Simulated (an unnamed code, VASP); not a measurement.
# One calculation of WF4, two programs

```
W F
1.0
    12.60000    0.00000    0.00000
     0.00000   12.60000    0.00000
     0.00000    0.00000    9.71000
W F
1 4
Direct
  0.49985 0.49985 0.49985
  0.64255 0.49985 0.53627
  0.49985 0.64255 0.46344
  0.35714 0.49985 0.53627
  0.49985 0.35714 0.46344
```

Alike in both runs: task single point; functional PBE; k mesh 1 × 1 × 1; occupations gaussian, width 0.01 eV; no spin polarisation.

|  | VASP | unnamed code |
| --- | --- | --- |
| version | VASP 6.6.1 | unnamed code |
| potentials or method | VASP PAW PBE potentials, release 64 (W_sv, F_h) | scalar-relativistic, plane waves, PAW |
| plane-wave cutoff (eV) | 1010 | 420 |
| valence electrons in the cell | 42 | 42 |

|  | VASP | unnamed code | unnamed code less VASP |
| --- | --- | --- | --- |
| gap on the k mesh at the Fermi level (eV) | 1.43 | 1.42 | -0.013 |
| rms of the force components (eV/Å) | 0.247 | 0.078 | -0.1691 |

Atom by atom the forces differ by 0.170 eV/Å (rms over components). One of these differences is far larger than is usual between the two programs; its cause wasn't traced.

Neither program's run includes spin-orbit coupling.

How long it took:

- unnamed code: 5.5 s of wall time on 2 threads of an Arm Neoverse N1, started by `dft run input.yaml --threads 2 --pin off --max-ram 5120MiB --backend cpu --events-out ev --progress --plain --runs-dir out`.

Each time is that of a single run on a shared host, so it is rough. A run may also have computed things that aren't shown. The unnamed code was a development build.
